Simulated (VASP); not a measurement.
RaB:

```
CELL_PARAMETERS angstrom
4.23279 0.00000 0.00000
-2.11640 3.66570 0.00000
0.00000 0.00000 3.76951
ATOMIC_POSITIONS crystal
Ra 0.00000 0.00000 0.00000
B 0.66667 0.33333 0.50000
```

```yaml
Program: VASP 6.6.1
Task: relaxation of shape and atoms at fixed volume
Functional: PBEsol
Potentials_or_basis: VASP PAW PBE potentials, release 64 (Ra_sv, B)
Cutoff: 600 eV
k_mesh: 8 × 8 × 8
Occupations: gaussian, width 0.05 eV
Spin: no spin polarisation
```

At the start: pressure 0.1 GPa; volume 29.24 Å³/atom.

**Question.** How do energy, volume and symmetry change on relaxing?

**Answer.** Over 5 steps the energy falls by 2.7 meV/atom; space group P-6m2 (No. 187, to 0.1 Å) before and after.

The path:
```
step  energy change (eV)  largest force (eV/Å)  pressure (GPa)  volume (Å³)
   1              0.0000                0.0000            0.05        58.49
   2             -0.0030                0.0000            0.10        58.49
   3             -0.0049                0.0000            0.00        58.49
   4             -0.0039                0.0000            0.02        58.49
   5             -0.0053                0.0000           -0.02        58.49
```

Final structure:
```cif
data_structure
_symmetry_space_group_name_H-M 'P 1'
_symmetry_Int_Tables_number 1
_cell_length_a 4.2776
_cell_length_b 4.2776
_cell_length_c 3.6909
_cell_angle_alpha 90.000
_cell_angle_beta 90.000
_cell_angle_gamma 120.000
_cell_volume 58.49
loop_
_atom_site_label
_atom_site_type_symbol
_atom_site_fract_x
_atom_site_fract_y
_atom_site_fract_z
_atom_site_occupancy
Ra1 Ra 0.00000 0.00000 0.00000 1
B1 B 0.66667 0.33333 0.50000 1
```

Caveat: the PAW data sets were made with another functional, which shifts forces and pressure a little; an odd number of electrons without spin polarisation forces a metal; a magnetic or distorted state may lie lower.

Run time: the PBEsol cell relaxation behind this (2 atoms in its input) needed 2.3 min of wall time on one MPI rank of Intel Xeon Platinum 8375C (Ice Lake). Command: `mpirun -np 1 vasp_std > vasp.out`. The host was shared, so the time is rough.
